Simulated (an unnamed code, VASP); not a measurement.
## Two plane-wave programs on GaN

```
CELL_PARAMETERS angstrom
3.23281 0.00000 0.00000
-1.61640 2.79969 0.00000
0.00000 0.00000 10.42543
ATOMIC_POSITIONS crystal
Ga 0.00000 0.00000 0.78587
Ga 0.66667 0.33333 0.03735
Ga 0.33333 0.66667 0.53735
Ga 0.00000 0.00000 0.28587
N 0.00000 0.00000 0.09304
N 0.66667 0.33333 0.34375
N 0.00000 0.00000 0.59304
N 0.33333 0.66667 0.84374
```

Alike in both runs: task single point; functional LDA; k mesh 10 × 10 × 3; occupations fermi-dirac, width 0.05 eV; no spin polarisation.

|  | VASP | unnamed code |
| --- | --- | --- |
| version | VASP 6.6.1 | unnamed code |
| potentials or method | VASP PAW LDA potentials, release 64 (Ga_d, N) | unnamed-code PAW |
| plane-wave cutoff (eV) | 520 | 420 |
| valence electrons in the cell | 72 | 72 |

|  | VASP | unnamed code | unnamed code less VASP |
| --- | --- | --- | --- |
| gap on the k mesh at the Fermi level (eV) | 0.69 | 0.68 | -0.013 |
| least direct gap on the mesh (eV) | 0.69 | 0.68 | -0.013 |
| pressure (GPa) | -13.1 | -13.9 | -0.79 |
| traceless stress, the component that is largest in VASP (GPa) | 7.15 | 7.53 | +0.382 |
| rms of the force components (eV/Å) | 0.083 | 0.094 | +0.0107 |

LDA's correlation is that of Perdew and Zunger in VASP and of Perdew and Wang (1992) in the unnamed code. Atom by atom the forces differ by 0.018 eV/Å (rms over components).

Noted on the unnamed code's run: odd divisions of the mesh miss points on the zone boundary, where band edges often lie, so the gap on the mesh can be too wide.

How long it took:

|  | VASP | unnamed code |
| --- | --- | --- |
| wall time | not given | 3.1 s |
| run on | 1 core | 4 threads |
| processor | AMD EPYC 9R45 (Zen 5) | Arm Neoverse V1 |
| launch command | `mpirun -np 1 vasp_std > vasp.out` | `dft run input.yaml --threads 4 --pin off --max-ram 11264MiB --backend cpu --events-out ev --progress --plain --runs-dir out` |

Each run was timed once on a host shared with other jobs, which can slow it. A time includes anything else that the run computed. The unnamed code was a development build.
